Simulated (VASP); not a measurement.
Write the native input for VASP 6.6.1 that does the following.

```
Task                   : single point
Functional             : PBE
Potentials or basis    : VASP PAW PBE potentials, release 64 (Pb_d, S)
Cutoff                 : 500 eV
k mesh                 : 4 × 4 × 4
Occupations            : gaussian, width 0.1 eV
Spin                   : no spin polarisation
Dipole correction      : no
Further INCAR settings : ALGO = Normal; EDIFF = 1e-06; NBANDS = 28
```

The structure of PbS lies in POSCAR:

```
PbS
1.0
    4.3230322712      0.0000000000      0.0000000000
    0.0000000000      4.3230322712      0.0000000000
    0.0000000000      0.0000000000      5.8857757545
Pb S
2 2
Direct
    0.0000000000      0.0000000000      0.0000000000
    0.5000000000      0.5000000000      0.5000000000
    0.5000000000      0.5000000000      0.0000000000
    0.0000000000      0.0000000000      0.5000000000
```

One way to write it, as run:

INCAR

```
SYSTEM = PbS
  PREC = Accurate
  ENCUT = 500
  EDIFF = 1E-6
  ISMEAR = 0
  SIGMA = 0.1
  LREAL = .FALSE.
  LASPH = .TRUE.
  NELM = 120
  ALGO = Normal
  ISIF = 2
  LWAVE = .FALSE.
  LCHARG = .FALSE.
  GGA = PE
  NBANDS = 28
  GGA_COMPAT = .FALSE.
```

KPOINTS

```
regular mesh
0
G
  4 4 4
  0 0 0
```

Potentials or basis: VASP PAW PBE potentials, release 64 (Pb_d, S).

Run with:

```bash
$ cat potpaw_PBE.64/Pb_d/POTCAR potpaw_PBE.64/S/POTCAR > POTCAR
$ mpirun -np 1 vasp_std > vasp.out
```

Results of the run:

```json
{
  "Pressure": "-0.5 GPa",
  "Band gap on the k mesh": "0.51 eV"
}
```

Caveat: spin-orbit coupling is left out, which moves the levels of the heavy elements.

Wall time 29 s on 1 thread of Intel Xeon 8259CL, with other jobs on the host, peak memory 0.22 GiB.
